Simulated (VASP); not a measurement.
Set up this calculation in VASP 6.6.1, as the native input.

- Task: single point
- Functional: PBE
- Potentials or basis: VASP PAW PBE potentials, release 64 (Cs_sv, N)
- Cutoff: 600 eV
- k mesh: 4 × 4 × 1
- Occupations: gaussian, width 0.15 eV
- Spin: no spin polarisation
- Dipole correction: no
- Further INCAR settings: ALGO = Normal; EDIFF = 1e-06; NBANDS = 24

The structure of Cs3N lies in POSCAR:

```
Cs3N
1.0
    4.4755881615      0.0000000000      0.0000000000
   -2.2377940808      3.8759730447      0.0000000000
    0.0000000000      0.0000000000     11.9871867729
Cs N
3 1
Direct
    0.0000000000      0.0000000000      0.5000000000
    0.6666666667      0.3333333333      0.1435035338
    0.6666666667      0.3333333333      0.8564964662
    0.0000000000      0.0000000000      0.0000000000
```

The cell was generated, and may not be a known phase.

One way to write it, as run:

INCAR

```
SYSTEM = Cs3N
  PREC = Accurate
  ENCUT = 600
  EDIFF = 1E-6
  ISMEAR = 0
  SIGMA = 0.15
  LREAL = .FALSE.
  LASPH = .TRUE.
  NELM = 120
  ALGO = Normal
  ISIF = 2
  LWAVE = .FALSE.
  LCHARG = .FALSE.
  GGA = PE
  NBANDS = 24
  GGA_COMPAT = .FALSE.
```

KPOINTS

```
Automatic mesh
0
G
  4 4 1
  0 0 0
```

Potentials or basis: VASP PAW PBE potentials, release 64 (Cs_sv, N).

The run is started by

```console
$ cat potpaw_PBE.64/Cs_sv/POTCAR potpaw_PBE.64/N/POTCAR > POTCAR
$ mpirun -np 1 vasp_std > vasp.out
```

It gave:

* Pressure: 0.3 GPa
* Largest force: 0.032 eV/Å
* Band gap on the k mesh: zero (bands 16 and 17 overlap by 0.09 eV)

Caveat: the k points lie up to 0.52 Å⁻¹ apart; semilocal functionals underestimate gaps, and a narrow one can read as zero; spin-orbit coupling is left out, which moves the levels of the heavy elements.

Run time: 74 s on 1 thread of Intel Xeon 8259CL, on a shared host, peak memory 0.34 GiB.
